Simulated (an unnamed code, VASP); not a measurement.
**Li in VASP and in the unnamed code**

Contents of INCAR:

```
  ALGO = Normal
  EDIFF = 1E-7
  ENCUT = 520
  GGA = CA
  ISIF = 2
  ISMEAR = -1
  LASPH = T
  LCHARG = F
  LREAL = F
  LWAVE = F
  NBANDS = 12
  NELM = 60
  PREC = Accurate
  SIGMA = 0.08
```

The input KPOINTS:

```
k-points
0
Gamma
  12 12 12
```

Contents of POSCAR:

```
Li
1.0
    1.5556501629      0.8981550403      7.6135104842
   -1.5556501629      0.8981550403      7.6135104842
    0.0000000000     -1.7963100807      7.6135104842
Li
3
Direct
    0.0000000000      0.0000000000      0.0000000000
    0.2220000000      0.2220000000      0.2220000000
    0.7780000000      0.7780000000      0.7780000000
```

Input for the unnamed code:

```yaml
crystal:
  lattice:
    - [1.5556501629, 0.8981550403, 7.6135104842]
    - [-1.5556501629, 0.8981550403, 7.6135104842]
    - [0.0, -1.7963100807, 7.6135104842]
  atoms:
    - { symbol: Li, position: [0.0, 0.0, 0.0] }
    - { symbol: Li, position: [0.222, 0.222, 0.222] }
    - { symbol: Li, position: [0.778, 0.778, 0.778] }
kpoints:
  mp_grid: { grid: [12, 12, 12] }
  band_path:
    path:
      - [0.0, 0.0, 0.0]
      - [0.5, 0.5, 0.5]
      - [0.824055609, 0.175944391, 0.5]
      - [0.5, -0.175944391, 0.175944391]
      - [0.5, 0.0, 0.0]
      - [0.0, 0.0, 0.0]
      - [0.3379721955, -0.3379721955, 0.0]
      - [0.6620278045, 0.0, 0.3379721955]
      - [0.5, 0.0, 0.5]
    npoints: 5
scf:
  occupations: { method: fermi_dirac, width: 0.08 }
hamiltonian:
  xc: lda
  pseudopotentials: { kind: all_electron, lapw: { basis_error: 0.001 } }
output:
  forces: true
  stress: true
  eigenvalues: true
```

Change from the starting cell: volume scaled by 1.01.

Alike in both runs: task single point; functional LDA; k mesh 12 × 12 × 12; occupations fermi-dirac, width 0.08 eV; no spin polarisation.

|  | VASP | unnamed code |
| --- | --- | --- |
| version | VASP 6.6.1 | unnamed code |
| potentials or method | VASP PAW LDA potentials, release 64 (Li_sv), cutoff 520 eV | all-electron LAPW, scalar-relativistic |

|  | VASP | unnamed code | unnamed code less VASP |
| --- | --- | --- | --- |
| rms of the force components (eV/Å) | 0.004 | 0.004 | -0.0001 |

LDA's correlation is that of Perdew and Zunger in VASP and of Perdew and Wang (1992) in the unnamed code. Atom by atom the forces differ by 0.000 eV/Å (rms over components). The unnamed code ran all-electron here, and VASP with PAW potentials.

Noted on VASP's run: the cutoff is under 1.25 times that of the potentials, so the pressure is a little rough.

Run times:

|  | VASP | unnamed code |
| --- | --- | --- |
| wall time | not given | 6 s |
| run on | 1 core | 1 thread |
| processor | Intel Xeon 8259CL | Arm Neoverse V2 |
| launch command | `mpirun -np 1 vasp_std > vasp.out` | `dft run input.yaml --threads 1 --pin off --max-ram 4096MiB --backend cpu --events-out ev --progress --plain --runs-dir out` |

Each time is that of a single run on a shared host, so it is rough. A run may also have computed things that aren't shown. The unnamed code was a development build. These times show the scale of the cost.
